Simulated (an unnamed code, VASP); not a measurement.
# One calculation of Cd, two programs

```
Cd
1.0
     2.93861    0.00000    0.00000
    -1.46931    2.54491    0.00000
     0.00000    0.00000    5.54173
Cd
2
Direct
  0.33333 0.66667 0.25000
  0.66667 0.33333 0.75000
```

Change from the starting cell: volume scaled by 0.96, crystal datasets.

Alike in both runs: task electric field gradients; functional PBEsol; k mesh 14 × 14 × 7; occupations fermi-dirac, width 0.05 eV; no spin polarisation.

```csv
,VASP,unnamed code
version,VASP 6.6.1,unnamed code
potentials or method,"VASP PAW PBE potentials, release 64 (Cd), cutoff 520 eV","all-electron PAW with datasets made for the crystal, scalar-relativistic"
```

VASP gave:

| Item | Value |
| --- | --- |
| pressure (GPa) | 1.4 |
| traceless stress, the component that is largest in VASP (GPa) | -1.11 |
| size of Vzz on the site where it differs most (V/Å²) | 87.7 |

Question: What did the unnamed code give for the same quantities?

Answer: Pressure (GPa): 1.0; traceless stress, the component that is largest in VASP (GPa): -0.93; size of Vzz on the site where it differs most (V/Å²): 81.7.

VASP's potentials were made for PBE, not for PBEsol. The unnamed code ran all-electron here, and VASP with PAW potentials.

Time and hardware:

|  | VASP | unnamed code |
| --- | --- | --- |
| wall time | not given | 5.1 s |
| run on | 1 core | 1 thread |
| processor | AMD EPYC 9R14 (Zen 4) | Intel Xeon 6975P-C (Granite Rapids) |
| launch command | `mpirun -np 1 vasp_std > vasp.out` | `dft run input.yaml --threads 1 --pin off --max-ram 3072MiB --backend cpu --events-out ev --progress --plain --runs-dir out` |

Each time is that of a single run on a host shared with other jobs, which can slow it. A run may also have computed things that aren't shown. The unnamed code was a development build. These times show the scale of the cost.
